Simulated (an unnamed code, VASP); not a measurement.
# TiB2 in VASP and in the unnamed code

```xyz
3
Lattice="3.0256 0.0000 0.0000 -1.5128 2.6202 0.0000 0.0000 0.0000 3.2237" Properties=species:S:1:pos:R:3 pbc="T T T"
Ti    0.0000    0.0000    0.0000
B     0.0000    1.7468    1.6119
B     1.5128    0.8734    1.6119
```

Alike in both runs: functional r2SCAN; k mesh 21 × 21 × 18; occupations fermi-dirac, width 0.15 eV; no spin polarisation.

The unnamed code relaxed the structure, and its values are those at the end. VASP's run is a single point on that final structure, the one shown.

|  | VASP | unnamed code |
| --- | --- | --- |
| version | VASP 6.6.1 | unnamed code |
| potentials or method | VASP PAW PBE potentials, release 64 (Ti_sv, B) | scalar-relativistic, plane waves, PAW |
| plane-wave cutoff (eV) | 550 | 600 |
| valence electrons in the cell | 18 | 18 |

|  | VASP | unnamed code | unnamed code less VASP |
| --- | --- | --- | --- |
| gap on the k mesh at the Fermi level (eV) | none | none | - |
| pressure (GPa) | 0.7 | 0.0 | -0.72 |

VASP's potentials were made for PBE, not for r2SCAN. A gap of «none» marks a metal or a gap that the smearing closes. With one functional, cell and mesh, what is left measures potentials, basis and numerics.

Cost of the runs:

- unnamed code: 9.4 s of wall time on 4 threads of an AMD EPYC 9R45 (Zen 5), started by `dft run input.yaml --threads 4 --pin off --max-ram 10240MiB --backend cpu --events-out ev --progress --plain --runs-dir out`.

Each run was timed once on a shared host, so it is rough. The unnamed code's time covers its whole relaxation, of 4 steps. The unnamed code was a development build. These times show the scale of the cost.
